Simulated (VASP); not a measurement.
Ge, 4 atoms in the cell. The typed cell holds 4 atoms: a = 5.345 Å, b = 5.345 Å, c = 4.110 Å, α = 90.00°, β = 90.00°, γ = 139.80°. 

| Item | Value |
| --- | --- |
| Program | VASP 6.6.1 |
| Task | single point |
| Functional | PBEsol |
| Potentials or basis | VASP PAW PBE potentials, release 64 (Ge_d) |
| Cutoff | 520 eV |
| k mesh | 6 × 6 × 6 |
| Occupations | gaussian, width 0.1 eV |
| Spin | no spin polarisation |
| Dipole correction | no |
| Further INCAR settings | ALGO = Normal; EDIFF = 1e-06; NBANDS = 36 |

Potentials or basis: VASP PAW PBE potentials, release 64 (Ge_d).

Launch:

```console
$ cat potpaw_PBE.64/Ge_d/POTCAR > POTCAR
$ mpirun -np 1 vasp_std > vasp.out
```

Hardware: 1 thread of Intel(R) Xeon(R) 6975P-C (Granite Rapids) (shared host).

How long does it take, and how much memory?

It took 49 s on 1 thread of Intel(R) Xeon(R) 6975P-C (Granite Rapids) (shared host), peak memory 0.26 GiB. Counts: scf iterations 11, k points 52.
